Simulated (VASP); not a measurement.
# FeSi2 (P4/mmm) in VASP: relaxation of cell and atoms with r2SCAN

Aim: the relaxation of cell and atoms of FeSi2 with r2SCAN.

Everything below comes from runs of VASP 6.6.1. Logs are shortened: lines on timing, memory, paths and dates and some standing lists are left out, and cuts for length are marked.

### 1 The cell of the first run

It takes space group P4/mmm (No. 123, tetragonal). The conventional cell has a = 2.684 Å, b = 2.684 Å, c = 5.128 Å, α = 90.00°, β = 90.00°, γ = 90.00°. Fe (site symmetry 4/mmm) has 8 Si at 2.35 Å and 4 Fe at 2.68 Å within 3.1 Å. Within 3.1 Å of Si (site symmetry 4mm) lie 4 Fe at 2.35 Å and 6 Si at 2.36 to 2.77 Å.

### 2 Relaxation of cell and atoms, r2SCAN

Input file POSCAR:

```
FeSi2
1.0
    2.6840000000      0.0000000000      0.0000000000
    0.0000000000      2.6840000000      0.0000000000
    0.0000000000      0.0000000000      5.1280000000
Fe Si
1 2
Direct
    0.0000000000      0.0000000000      0.0000000000
    0.5000000000      0.5000000000      0.2700000000
    0.5000000000      0.5000000000      0.7300000000
```

Input file INCAR.step1:

```
PREC = Accurate
ENCUT = 600
ISMEAR = 0
SIGMA = 0.1
LREAL = F
LASPH = T
NELM = 100
GGA = PE
ALGO = Normal
EDIFF = 1E-4
LWAVE = T
LCHARG = F
```

Input file INCAR.step2:

```
PREC = Accurate
ENCUT = 600
EDIFF = 1E-6
ISMEAR = 0
SIGMA = 0.1
LREAL = F
LASPH = T
NELM = 100
ALGO = Normal
ISIF = 3
LWAVE = F
LCHARG = F
METAGGA = R2SCAN
LMIXTAU = T
IBRION = 2
NSW = 100
EDIFFG = -0.005
ISTART = 1
```

Input file KPOINTS:

```
Automatic mesh
0
Gamma
  16 16 8
```

Potentials or basis: VASP PAW PBE potentials, release 64 (Fe, Si).

The run is started by

```
$ cat potpaw_PBE.64/Fe/POTCAR potpaw_PBE.64/Si/POTCAR > POTCAR
$ cp INCAR.step1 INCAR
$ mpirun -np 1 vasp_std > vasp.out
$ cp INCAR.step2 INCAR
$ mpirun -np 1 vasp_std > vasp.out
```

OUTCAR:

```text
PREC = Accurate
   ENCUT = 600
   EDIFF = 1E-6
   ISMEAR = 0
   LREAL = F
   LASPH = T
   NELM = 100
   ISIF = 3
   METAGGA = R2SCAN
   IBRION = 2
   NSW = 100
   EDIFFG = -0.005
   ISTART = 1

 ion  position               nearest neighbor table
   1  0.000  0.000  0.000-   2 2.35   3 2.35   2 2.35   3 2.35   2 2.35   3 2.35   2 2.35   3 2.35

   2  0.500  0.500  0.270-   1 2.35   1 2.35   1 2.35   1 2.35   3 2.36   3 2.77
   3  0.500  0.500  0.730-   1 2.35   1 2.35   1 2.35   1 2.35   2 2.36   2 2.77

  LATTYP: Found a simple tetragonal cell.
 ALAT       =     2.6840000000
 C/A-ratio  =     1.9105812221

  Lattice vectors:

 A1 = (   2.6840000000,   0.0000000000,   0.0000000000)
 A2 = (   0.0000000000,   2.6840000000,   0.0000000000)
 A3 = (   0.0000000000,   0.0000000000,   5.1280000000)

Analysis of symmetry for initial positions (statically):
=====================================================================
 Subroutine PRICEL returns:
 Original cell was already a primitive cell.

 Routine SETGRP: Setting up the symmetry group for a
 simple tetragonal supercell.

 Subroutine GETGRP returns: Found 16 space group operations
 (whereof 16 operations were pure point group operations)
 out of a pool of 16 trial point group operations.

The static configuration has the point symmetry D_4h.

Analysis of symmetry for dynamics (positions and initial velocities):
=====================================================================
 Subroutine PRICEL returns:
 Original cell was already a primitive cell.

 Routine SETGRP: Setting up the symmetry group for a
 simple tetragonal supercell.

 Subroutine GETGRP returns: Found 16 space group operations
 (whereof 16 operations were pure point group operations)
 out of a pool of 16 trial point group operations.

The dynamic configuration has the point symmetry D_4h.

 Subroutine INISYM returns: Found 16 space group operations
 (whereof 16 operations are pure point group operations),
 and found     1 'primitive' translations

----------------------------------------------------------------------------------------

                                     Primitive cell

  volume of cell :      36.9414

  direct lattice vectors                    reciprocal lattice vectors
     2.684000000  0.000000000  0.000000000     0.372578241  0.000000000  0.000000000
     0.000000000  2.684000000  0.000000000     0.000000000  0.372578241  0.000000000
     0.000000000  0.000000000  5.128000000     0.000000000  0.000000000  0.195007800

  length of vectors
     2.684000000  2.684000000  5.128000000     0.372578241  0.372578241  0.195007800

  position of ions in fractional coordinates (direct lattice)
     0.000000000  0.000000000  0.000000000
     0.500000000  0.500000000  0.270000000
     0.500000000  0.500000000  0.730000000

  ion indices of the primitive-cell ions
   primitive index   ion index
                 1           1
                 2           2
                 3           3

----------------------------------------------------------------------------------------

 KPOINTS: Automatic mesh

Automatic generation of k-mesh.
 Grid dimensions read from file:
 generate k-points for:   16   16    8

 Generating k-lattice:

  Cartesian coordinates                     Fractional coordinates (reciprocal lattice)
     0.023286140  0.000000000  0.000000000     0.062500000  0.000000000  0.000000000
     0.000000000  0.023286140  0.000000000     0.000000000  0.062500000  0.000000000
     0.000000000  0.000000000  0.024375975     0.000000000  0.000000000  0.125000000

  Length of vectors
     0.023286140  0.023286140  0.024375975

  Shift w.r.t. Gamma in fractional coordinates (k-lattice)
     0.000000000  0.000000000  0.000000000

 Subroutine IBZKPT returns following result:
 ===========================================

 Found    225 irreducible k-points:

 Following reciprocal coordinates:
            Coordinates               Weight
  0.000000  0.000000  0.000000      1.000000
  0.062500  0.000000  0.000000      4.000000
  0.125000  0.000000  0.000000      4.000000
  0.187500  0.000000  0.000000      4.000000
  0.250000  0.000000  0.000000      4.000000
  0.312500  0.000000  0.000000      4.000000
[... 16 lines left out ...]
  0.437500  0.125000  0.000000      8.000000
  0.500000  0.125000  0.000000      4.000000
 [... further k-points ...]
   k-points           NKPTS =    225   k-points in BZ     NKDIM =    225   number of bands    NBANDS=     12
   number of dos      NEDOS =    301   number of ions     NIONS =      3
   total plane-waves  NPLWV =  24192
   dimension x,y,z NGX =    24 NGY =   24 NGZ =   42
   dimension x,y,z NGXF=    48 NGYF=   48 NGZF=   84
   ions per type =               1   2
   NGX,Y,Z   is equivalent  to a cutoff of  14.87, 14.87, 13.62 a.u.
   NGXF,Y,Z  is equivalent  to a cutoff of  29.73, 29.73, 27.23 a.u.
 SYSTEM =  unknown system
   PREC   = accura    normal or accurate (medium, high low for compatibility)
   ISTART =      1    job   : 0-new  1-cont  2-samecut
   ICHARG =      0    charge: 1-file 2-atom 10-const
   ISPIN  =      1    spin polarized calculation?
   LNONCOLLINEAR =      F non collinear calculations
   LSORBIT =      F    spin-orbit coupling
   LASPH  =      T    aspherical Exc in radial PAW
   ENCUT  =  600.0 eV  44.10 Ry    6.64 a.u.   5.36  5.36 10.24*2*pi/ulx,y,z
   NELM   =    100;   NELMIN=  2; NELMDL=  0     # of ELM steps
   EDIFF  = 0.1E-05   stopping-criterion for ELM
   LREAL  =      F    real-space projection
   EDIFFG = -.5E-02   stopping-criterion for IOM
   NSW    =    100    number of steps for IOM
   IBRION =      2    ionic relax: 0-MD 1-quasi-New 2-CG
   NFREE  =      1    steps in history (QN), initial steepest desc. (CG)
   ISIF   =      3    stress and relaxation
   ISYM   =      2    0-nonsym 1-usesym 2-fastsym
   POTIM  = 0.5000    time-step for ionic-motion
   TEBEG  =    0.0;   TEEND  =   0.0 temperature during run
   PSTRESS=    0.0 pullay stress
   NELECT =      16.0000    total number of electrons
   NUPDOWN=      -1.0000    fix difference up-down
   EMIN   =  10.00;   EMAX   =-10.00  energy-range for DOS
   EFERMI =   0.00;   METHOD = LEGACY
   ISMEAR =     0;   SIGMA  =   0.10  broadening in eV -4-tet -1-fermi 0-gaus
   EFERMI_NEDOS =   21; number of points for ismear=-14 and -15
   IALGO  =     38    algorithm
   IMIX   =      4    mixing-type and parameters
     AMIX     =   0.40;   BMIX     =  1.00
     AMIX_MAG =   1.60;   BMIX_MAG =  1.00
  volume/ion in A,a.u.               =      12.31        83.10
  Fermi-wavevector in a.u.,A,eV,Ry     =   1.238636  2.340683 20.874330  1.534220
  Thomas-Fermi vector in A             =   2.373153
   LORBIT       =      0    0 simple, 1 ext, 2 COOP (PROOUT), +10 PAW based schemes
   METAGGA = R2SCAN    functional components
   LHFCALC =     F    Hartree Fock is set to
   AEXX    =    0.0000 exact exchange contribution
   IVDW    =     0    specifies the selected vdW correction
   LEPSILON=     F    determine dielectric tensor
   LRPA    =     F    only Hartree local field effects (RPA)
 conjugate gradient relaxation of ions
 non-spin polarized calculation
 Gauss-broadening in eV      SIGMA  =   0.10
  energy-cutoff  :      600.00
  volume of cell :       36.94
 maximum number of plane-waves:      1253
 NGX is ok and might be reduce to    24
   NGX = 11   NGY = 11   NGZ = 21

--------------------------------------- Ionic step        1  -------------------------------------------

 number of electron      16.0000000 magnetization

 Free energy of the ion-electron system (eV)
  ---------------------------------------------------
  ext. energy  EPLUGINS =         0.00000000
  ---------------------------------------------------
  free energy    TOTEN  =       -32.55937099 eV

  energy without entropy =      -32.55418585  energy(sigma->0) =      -32.55677842

------------------------ aborting loop because EDIFF is reached ----------------------------------------

  FORCE on cell =-STRESS in cart. coord.  units (eV):
  Direction    XX          YY          ZZ          XY          YZ          ZX
  --------------------------------------------------------------------------------------
  -------------------------------------------------------------------------------------
  Total       -0.1543747     -0.1543747     -0.5307797      0.0000000      0.0000000      0.0000000
  in kB       -6.6953576     -6.6953576    -23.0203474      0.0000000      0.0000000      0.0000000
  external PRESSURE =     -12.1370208 kB  Pullay stress =       0.0000000 kB
[... 92 lines left out ...]
  FREE ENERGIE OF THE ION-ELECTRON SYSTEM (eV)
  ---------------------------------------------------
  free  energy   TOTEN  =       -32.5622367621 eV

  energy  without entropy=      -32.5571082165  energy(sigma->0) =      -32.55967249

[... ionic steps 4 to 13 ...]

--------------------------------------- Ionic step       14  -------------------------------------------

 number of electron      15.9999999 magnetization

------------------------ aborting loop because EDIFF is reached ----------------------------------------

  FORCE on cell =-STRESS in cart. coord.  units (eV):
  Direction    XX          YY          ZZ          XY          YZ          ZX
  --------------------------------------------------------------------------------------
  -------------------------------------------------------------------------------------
  Total       -0.0230304     -0.0230304     -0.0247638      0.0000000      0.0000000      0.0000000
  in kB       -1.0053497     -1.0053497     -1.0810206      0.0000000      0.0000000      0.0000000
  external PRESSURE =      -1.0305733 kB  Pullay stress =       0.0000000 kB
[... 59 lines left out ...]
  energy  without entropy=      -32.5571932607  energy(sigma->0) =      -32.55976527

--------------------------------------- Ionic step       16  -------------------------------------------

 number of electron      15.9999999 magnetization

 Free energy of the ion-electron system (eV)
  ---------------------------------------------------
  ext. energy  EPLUGINS =         0.00000000
  ---------------------------------------------------
  free energy    TOTEN  =       -32.56233736 eV

  energy without entropy =      -32.55719368  energy(sigma->0) =      -32.55976552

 E-fermi :  10.2085     XC(G=0): -12.8359

 val. band max:       10.2056809941   @ k =   0.4375   0.2500   0.0000
 cond. band min:      10.2322252801   @ k =   0.3750   0.1875   0.0000
 fundamental gap:      0.0265442860
 Fermi energy:        10.2084658469

 k-point     1 :       0.0000    0.0000    0.0000
  band No.  band energies     occupation
      1      -4.6973      2.00000
      2       0.3930      2.00000
      3       1.6166      2.00000
      4       6.4796      2.00000
      5       8.3782      2.00000
      6       8.4533      2.00000
      7       8.4533      2.00000
      8       9.2016      2.00000
      9      14.9573      0.00000
     10      14.9573      0.00000
     11      17.1205      0.00000
     12      17.6098      0.00000
[... 331 lines left out ...]
 k-point    24 :       0.5000    0.1250    0.0000
  band No.  band energies     occupation
      1      -0.1911      2.00000
      2       1.9410      2.00000
      3       3.0190      2.00000
      4       5.1666      2.00000
      5       5.8161      2.00000
      6       7.1617      2.00000
      7       7.8658      2.00000
      8       9.2050      2.00000
      9      10.3083      0.15795
     10      11.7039      0.00000
     11      12.7229      0.00000
     12      15.6484      0.00000

 [... further k-points ...]
[... 5 lines left out ...]
  --------------------------------------------------------------------------------------
  -------------------------------------------------------------------------------------
  Total       -0.0107366     -0.0107366      0.0044083      0.0000000      0.0000000     -0.0000000
  in kB       -0.4688448     -0.4688448      0.1925003      0.0000000      0.0000000     -0.0000000
  external PRESSURE =      -0.2483964 kB  Pullay stress =       0.0000000 kB
[... 18 lines left out ...]
  FREE ENERGIE OF THE ION-ELECTRON SYSTEM (eV)
  ---------------------------------------------------
  free  energy   TOTEN  =       -32.5623373582 eV

  energy  without entropy=      -32.5571936847  energy(sigma->0) =      -32.55976552

 reached required accuracy - stopping structural energy minimisation
```

It took 15 min on 1 thread of Intel Xeon 6975P-C (Granite Rapids), shared host; peak memory 0.28 GiB.

Results:

| Item | Value |
| --- | --- |
| Free energy | -32.5623 eV |
| Relaxed volume | 12.23 Å³/atom |
| Relaxed cell | a = 2.680 Å, b = 2.680 Å, c = 5.107 Å, α = 90.00°, β = 90.00°, γ = 90.00° |
| Space group after relaxing (to 0.1 Å) | P4/mmm (No. 123) |
| Energy gained by relaxing | 1.0 meV/atom |
| Ionic steps | 16 |
| Pressure after relaxing | 0.0 GPa |
| Band gap on the k mesh | zero (bands 8 and 9 overlap by 0.45 eV) |

Step by step:
```
step  energy change (eV)  largest force (eV/Å)  pressure (GPa)  volume (Å³)
   1              0.0000                0.2214           -1.21        36.94
   2             -0.0012                0.0999            1.37        36.44
   3             -0.0029                0.0466            0.25        36.66
   4             -0.0029                0.0403           -0.18        36.73
   5             -0.0030                0.0033           -0.03        36.70
   6             -0.0030                0.0012           -0.24        36.70
   7             -0.0030                0.0023            0.14        36.70
   8             -0.0030                0.0018           -0.15        36.70
   9             -0.0029                0.0075            0.27        36.65
  10             -0.0030                0.0041            0.03        36.68
  11             -0.0030                0.0039            0.13        36.68
  12             -0.0030                0.0041           -0.01        36.68
  13             -0.0030                0.0040            0.08        36.68
  14             -0.0030                0.0011           -0.10        36.70
  15             -0.0030                0.0011           -0.05        36.69
  16             -0.0030                0.0015           -0.02        36.69
```

Final structure:
```
CELL_PARAMETERS angstrom
2.68039 0.00000 0.00000
0.00000 2.68039 0.00000
0.00000 0.00000 5.10684
ATOMIC_POSITIONS crystal
Fe 0.00000 0.00000 0.00000
Si 0.50000 0.50000 0.27144
Si 0.50000 0.50000 0.72856
```

Caveat: the PAW data sets were made with another functional, which shifts forces and pressure a little; the run has no spin polarisation.
